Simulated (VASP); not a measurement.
# SnO2 (Pbcn) in VASP: single point with LDA

Aim: the single point of SnO2 with LDA.

Program: VASP 6.6.1. These are calculated values, not measurements. Logs are shortened: lines on timing, memory, paths and dates and some standing lists are left out, and cuts for length are marked.

## Step 1: The cell of the first run

The structure is orthorhombic, space group Pbcn (No. 60). The conventional cell has a = 4.703 Å, b = 5.695 Å, c = 5.205 Å, α = 90.00°, β = 90.00°, γ = 90.00°. Sn (site symmetry 2) has 6 O at 2.02 to 2.09 Å within 2.7 Å. Within 2.7 Å of O (site symmetry 1) lie 3 Sn at 2.02 to 2.09 Å and 1 O at 2.61 Å.

## Step 2: Single point, LDA

File INCAR:

```
PREC = Accurate
ENCUT = 520
EDIFF = 1E-6
ISMEAR = 0
SIGMA = 0.02
LREAL = F
LASPH = T
NELM = 60
ALGO = Normal
ISIF = 2
LWAVE = F
LCHARG = F
GGA = CA
NBANDS = 64
```

File KPOINTS:

```
regular mesh
0
Gamma
  6 6 6
```

File POSCAR:

```
SnO2
1.0
    4.7033200637      0.0000000000      0.0000000000
    0.0000000000      5.6953981956      0.0000000000
    0.0000000000      0.0000000000      5.2045338949
Sn O
4 8
Direct
    0.5000000000      0.6672855070      0.7500000000
    0.0000000000      0.8327144930      0.2500000000
    0.5000000000      0.3327144930      0.2500000000
    0.0000000000      0.1672855070      0.7500000000
    0.7310006198      0.6049367487      0.0776588652
    0.2310006198      0.8950632513      0.9223411348
    0.7689993802      0.8950632513      0.5776588652
    0.2689993802      0.6049367487      0.4223411348
    0.7310006198      0.3950632513      0.5776588652
    0.2310006198      0.1049367487      0.4223411348
    0.7689993802      0.1049367487      0.0776588652
    0.2689993802      0.3950632513      0.9223411348
```

Potentials or basis: VASP PAW LDA potentials, release 64 (Sn_d, O).

Command:

```bash
$ cat potpaw_LDA.64/Sn_d/POTCAR potpaw_LDA.64/O/POTCAR > POTCAR
$ mpirun -np 1 vasp_std > vasp.out
```

OUTCAR:

```text
PREC = Accurate
   ENCUT = 520
   EDIFF = 1E-6
   ISMEAR = 0
   LREAL = F
   LASPH = T
   NELM = 60
   ISIF = 2
   GGA = CA

 ion  position               nearest neighbor table
   1  0.500  0.667  0.750-   6 2.02   7 2.02   5 2.05   8 2.05   9 2.09  12 2.09   3 3.23   3 3.23
                             2 3.63   2 3.63   2 3.63   2 3.63   4 3.69   4 3.69   4 3.69   4 3.69
   2  0.000  0.833  0.250-   5 2.02   8 2.02   7 2.05   6 2.05  10 2.09  11 2.09   4 3.23   4 3.23
                             1 3.63   1 3.63   1 3.63   1 3.63   3 3.69   3 3.69   3 3.69   3 3.69
   3  0.500  0.333  0.250-  10 2.02  11 2.02   9 2.05  12 2.05   5 2.09   8 2.09   1 3.23   1 3.23
                             4 3.63   4 3.63   4 3.63   4 3.63   2 3.69   2 3.69   2 3.69   2 3.69
   4  0.000  0.167  0.750-   9 2.02  12 2.02  11 2.05  10 2.05   6 2.09   7 2.09   2 3.23   2 3.23
                             3 3.63   3 3.63   3 3.63   3 3.63   1 3.69   1 3.69   1 3.69   1 3.69
   5  0.731  0.605  0.078-   2 2.02   1 2.05   3 2.09
   6  0.231  0.895  0.922-   1 2.02   2 2.05   4 2.09
   7  0.769  0.895  0.578-   1 2.02   2 2.05   4 2.09
   8  0.269  0.605  0.422-   2 2.02   1 2.05   3 2.09
   9  0.731  0.395  0.578-   4 2.02   3 2.05   1 2.09
  10  0.231  0.105  0.422-   3 2.02   4 2.05   2 2.09
  11  0.769  0.105  0.078-   3 2.02   4 2.05   2 2.09
  12  0.269  0.395  0.922-   4 2.02   3 2.05   1 2.09

  LATTYP: Found a simple orthorhombic cell.
 ALAT       =     4.7033200637
 B/A-ratio  =     1.1065659629
 C/A-ratio  =     1.2109314523

  Lattice vectors:

 A1 = (  -4.7033200637,   0.0000000000,   0.0000000000)
 A2 = (   0.0000000000,   0.0000000000,   5.2045338949)
 A3 = (   0.0000000000,   5.6953981956,   0.0000000000)

Analysis of symmetry for initial positions (statically):
=====================================================================
 Subroutine PRICEL returns:
 Original cell was already a primitive cell.

 Routine SETGRP: Setting up the symmetry group for a
 simple orthorhombic supercell.

 Subroutine GETGRP returns: Found  8 space group operations
 (whereof  2 operations were pure point group operations)
 out of a pool of  8 trial point group operations.

The static configuration has the point symmetry S_2 .
 The point group associated with its full space group is D_2h.

Analysis of symmetry for dynamics (positions and initial velocities):
[... 138 lines left out ...]
   ISIF   =      2    stress and relaxation
   ISYM   =      2    0-nonsym 1-usesym 2-fastsym
   POTIM  = 0.5000    time-step for ionic-motion
   TEBEG  =    0.0;   TEEND  =   0.0 temperature during run
   PSTRESS=    0.0 pullay stress
   NELECT =     104.0000    total number of electrons
   NUPDOWN=      -1.0000    fix difference up-down
   EMIN   =  10.00;   EMAX   =-10.00  energy-range for DOS
   EFERMI =   0.00;   METHOD = LEGACY
   ISMEAR =     0;   SIGMA  =   0.02  broadening in eV -4-tet -1-fermi 0-gaus
   EFERMI_NEDOS =   21; number of points for ismear=-14 and -15
   IALGO  =     38    algorithm
   IMIX   =      4    mixing-type and parameters
     AMIX     =   0.40;   BMIX     =  1.00
     AMIX_MAG =   1.60;   BMIX_MAG =  1.00
  volume/ion in A,a.u.               =      11.62        78.40
  Fermi-wavevector in a.u.,A,eV,Ry     =   1.484736  2.805743 29.993224  2.204440
  Thomas-Fermi vector in A             =   2.598235
   LORBIT       =      0    0 simple, 1 ext, 2 COOP (PROOUT), +10 PAW based schemes
   GGA     = CA    functional components
   LHFCALC =     F    Hartree Fock is set to
   AEXX    =    0.0000 exact exchange contribution
   IVDW    =     0    specifies the selected vdW correction
   LEPSILON=     F    determine dielectric tensor
   LRPA    =     F    only Hartree local field effects (RPA)
 non-spin polarized calculation
 Gauss-broadening in eV      SIGMA  =   0.02
  energy-cutoff  :      520.00
  volume of cell :      139.42
 maximum number of plane-waves:      3780
 NGX is ok and might be reduce to    36

 number of electron     103.9999971 magnetization

 Free energy of the ion-electron system (eV)
  ---------------------------------------------------
  ext. energy  EPLUGINS =         0.00000000
  ---------------------------------------------------
  free energy    TOTEN  =       -84.41433024 eV

  energy without entropy =      -84.41433024  energy(sigma->0) =      -84.41433024

 E-fermi :   6.0003     XC(G=0): -11.9737

 val. band max:        5.8543227595   @ k =   0.0000   0.0000   0.0000
 cond. band min:       7.3919772295   @ k =   0.0000   0.0000   0.0000
 fundamental gap:      1.5376544700
 Fermi energy:         6.0002772946

 k-point     1 :       0.0000    0.0000    0.0000
  band No.  band energies     occupation
      1     -14.7028      2.00000
      2     -14.5671      2.00000
      3     -14.4781      2.00000
      4     -14.1669      2.00000
      5     -14.0283      2.00000
      6     -13.8636      2.00000
[... 1597 lines left out ...]
     63      16.7135      0.00000
     64      16.7143      0.00000

 [... further k-points ...]
[... 5 lines left out ...]
  --------------------------------------------------------------------------------------
  -------------------------------------------------------------------------------------
  Total        0.8690143      0.8636671      1.0348448      0.0000000      0.0000000      0.0000000
  in kB        9.9868155      9.9253655     11.8925590      0.0000000      0.0000000      0.0000000
  external PRESSURE =      10.6015800 kB  Pullay stress =       0.0000000 kB

 VOLUME and BASIS-vectors are now :
 -----------------------------------------------------------------------------
  energy-cutoff  :      520.00
  volume of cell :      139.42
      direct lattice vectors                 reciprocal lattice vectors
     4.703320064  0.000000000  0.000000000     0.212615766  0.000000000  0.000000000
     0.000000000  5.695398196  0.000000000     0.000000000  0.175580348  0.000000000
     0.000000000  0.000000000  5.204533895     0.000000000  0.000000000  0.192140165

 POSITION                                       TOTAL-FORCE (eV/Angst)
 -----------------------------------------------------------------------------------
      2.35166      3.80046      3.90340        -0.000000      0.020325     -0.000000
      0.00000      4.74264      1.30113        -0.000000     -0.020325     -0.000000
      2.35166      1.89494      1.30113        -0.000000     -0.020325      0.000000
      0.00000      0.95276      3.90340        -0.000000      0.020325      0.000000
      3.43813      3.44536      0.40418         0.014117     -0.009135      0.004404
      1.08647      5.09774      4.80036         0.014117      0.009135     -0.004404
      3.61685      5.09774      3.00645        -0.014117      0.009135      0.004404
      1.26519      3.44536      2.19809        -0.014117     -0.009135     -0.004404
      3.43813      2.25004      3.00645         0.014117      0.009135      0.004404
      1.08647      0.59766      2.19809         0.014117     -0.009135     -0.004404
      3.61685      0.59766      0.40418        -0.014117     -0.009135      0.004404
      1.26519      2.25004      4.80036        -0.014117      0.009135     -0.004404
 -----------------------------------------------------------------------------------
    total drift:                                0.000000      0.000000      0.000000

  FREE ENERGIE OF THE ION-ELECTRON SYSTEM (eV)
  ---------------------------------------------------
  free  energy   TOTEN  =       -84.4143302355 eV

  energy  without entropy=      -84.4143302355  energy(sigma->0) =      -84.41433024
```

OSZICAR:

```text
N       E                     dE             d eps       ncg     rms          rms(c)
DAV:   1     0.159339668433E+04    0.15934E+04   -0.48371E+04  9528   0.261E+03
DAV:   2     0.251157861543E+03   -0.13422E+04   -0.12716E+04  8584   0.810E+02
DAV:   3    -0.685416826959E+02   -0.31970E+03   -0.31235E+03  8888   0.283E+02
DAV:   4    -0.958950144030E+02   -0.27353E+02   -0.27049E+02 10216   0.918E+01
DAV:   5    -0.967140218383E+02   -0.81901E+00   -0.81616E+00  9712   0.164E+01    0.222E+01
DAV:   6    -0.844425587746E+02    0.12271E+02   -0.41640E+01 13224   0.710E+01    0.832E+00
DAV:   7    -0.845988398457E+02   -0.15628E+00   -0.49406E+00  9224   0.921E+00    0.470E+00
DAV:   8    -0.844587896062E+02    0.14005E+00   -0.76581E-01 11840   0.620E+00    0.123E+00
DAV:   9    -0.844143083494E+02    0.44481E-01   -0.22699E-01 12296   0.496E+00    0.254E-01
DAV:  10    -0.844142647422E+02    0.43607E-04   -0.16774E-02 12040   0.977E-01    0.836E-02
DAV:  11    -0.844143236044E+02   -0.58862E-04   -0.12629E-03 11728   0.342E-01    0.241E-02
DAV:  12    -0.844143424453E+02   -0.18841E-04   -0.16181E-04 11200   0.765E-02    0.271E-02
DAV:  13    -0.844143295990E+02    0.12846E-04   -0.52306E-05 11816   0.745E-02    0.174E-03
DAV:  14    -0.844143302355E+02   -0.63653E-06   -0.61426E-06  8072   0.117E-02
   1 F= -.84414330E+02 E0= -.84414330E+02  d E =-.405489E-27
```

Wall time 9 min (1 thread of Intel Xeon 8481C, shared host); peak memory 0.47 GiB.

What came out:

```yaml
Free_energy: -84.4143 eV
Pressure: 1.1 GPa
Largest_force: 0.020 eV/Å
Band_gap_on_the_k_mesh: 1.54 eV
```

Forces in eV/Å, atoms in the order of the input:
```
Sn   0.000  0.020  0.000
Sn   0.000 -0.020  0.000
Sn   0.000 -0.020  0.000
Sn   0.000  0.020  0.000
O    0.014 -0.009  0.004
O    0.014  0.009 -0.004
O   -0.014  0.009  0.004
O   -0.014 -0.009 -0.004
O    0.014  0.009  0.004
O    0.014 -0.009 -0.004
O   -0.014 -0.009  0.004
O   -0.014  0.009 -0.004
```

Stress tensor (GPa, compression positive):
```
1.00 0.00 0.00
0.00 0.99 0.00
0.00 0.00 1.19
```

Levels at points of the mesh, in eV from the valence-band top:
```tsv
k point	band 50	band 51	band 52	band 53	band 54	band 55
(0.00, 0.00, 0.00)	-0.17	-0.13	0.00	1.54	6.27	6.31
(0.50, 0.00, 0.00)	-0.29	-0.04	-0.04	4.65	4.65	5.34
(0.00, 0.50, 0.00)	-0.93	-0.09	-0.09	4.23	4.23	6.94
(0.50, 0.50, 0.00)	-0.59	-0.20	-0.20	5.09	5.09	6.17
(0.00, 0.00, 0.50)	-0.25	-0.17	-0.17	4.58	4.58	6.23
(0.50, 0.00, 0.50)	-0.23	-0.23	-0.23	5.06	5.06	5.06
(0.00, 0.50, 0.50)	-0.32	-0.32	-0.32	5.65	5.65	5.65
(0.50, 0.50, 0.50)	-0.38	-0.38	-0.38	5.52	5.52	5.52
```

Caveat: spin-orbit coupling is left out, which moves the levels of the heavy elements.
